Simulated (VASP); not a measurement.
A run of VASP 6.6.1 is set up as follows.

Contents of INCAR:

```
SYSTEM = Hf8O15
PREC = Accurate
ENCUT = 520
EDIFF = 1E-6
ISMEAR = -1
SIGMA = 0.01
LREAL = .False.
LASPH = .True.
NELM = 120
ALGO = Normal
ISIF = 2
LWAVE = .False.
LCHARG = .False.
GGA = PE
NELECT = 168.0
NBANDS = 102
GGA_COMPAT = .False.
```

KPOINTS

```
Automatic mesh
0
Gamma
  1 1 1
  0.25 0.25 0.25
```

The input POSCAR:

```
Hf8O15
1.0
   -3.6047748000      3.6047748000      5.2647067900
    3.6047748000     -3.6047748000      5.2647067900
    3.6047748000      3.6047748000     -5.2647067900
Hf O
8 15
Direct
   -0.0125465065     -0.0059690430      0.4949301587
    0.0069307820      0.5024468256      0.0059990117
    0.4979997205     -0.0059565912      0.0054522799
    0.4953374085      0.5024048199      0.4944426464
    0.0031371440      0.0099827320      0.0057136938
    0.0030774781      0.4988042214      0.4946105362
    0.5068941348     -0.0065017322      0.4854912995
    0.5069280887      0.5229171129      0.0148831656
    0.1363431039      0.3378833560      0.7636141338
    0.1363930817      0.8742151237      0.3000408164
    0.5731613835      0.3378816810      0.2004245964
    0.5730778809     -0.1257641041      0.7367217883
    0.3967187467      0.6480135074      0.2501786612
    0.8941695670      0.1454239678      0.2501661878
    0.8932736015      0.6446167022      0.7501831447
    0.1470399980      0.3983622423      0.2501828707
    0.1582605101      0.9096587699      0.7502997682
    0.6316191962      0.3829648720      0.7502595489
    0.6373099924      0.8886319223      0.2501735265
    0.3524175706      0.1052103239      0.2472441052
    0.3523636487      0.6067429856      0.7487400726
    0.8568450590      0.1051628046      0.7516333999
    0.8568881510      0.6067691922      0.2533011444
```

Potentials or basis: VASP PAW PBE potentials, release 64 (Hf_pv, O).

Launch:

```bash
$ cat potpaw_PBE.64/Hf_pv/POTCAR potpaw_PBE.64/O/POTCAR > POTCAR
$ mpirun -np 1 vasp_std > vasp.out
```

Question: What does it give for the largest force?

Answer: 0.153 eV/Å.

Forces on the atoms (eV/Å):
```
Hf   0.000 -0.003 -0.055
Hf   0.000  0.091 -0.039
Hf   0.000  0.003 -0.055
Hf   0.000 -0.092 -0.038
Hf   0.043  0.000  0.067
Hf  -0.043  0.000  0.067
Hf  -0.148  0.000  0.035
Hf   0.149  0.000  0.035
O   -0.024  0.007 -0.035
O    0.024  0.007 -0.034
O   -0.024 -0.007 -0.035
O    0.024 -0.007 -0.035
O    0.000  0.000  0.073
O    0.000  0.000  0.044
O    0.000  0.001  0.030
O    0.000  0.001  0.054
O    0.000  0.000  0.056
O    0.000  0.000  0.021
O    0.000  0.001 -0.001
O   -0.020  0.009 -0.039
O    0.019  0.009 -0.039
O   -0.020 -0.009 -0.039
O    0.020 -0.009 -0.039
```

Caveat: the k points lie up to 1.06 Å⁻¹ apart, too coarse for converged energies, forces and pressures; the cell carries a net charge on a neutralising background, which shifts energy and pressure.

Time and hardware: the PBE single point behind this (23 atoms in its input) took 1.8 min of wall time on one MPI rank of Intel Xeon 8481C. The host was shared with other jobs.
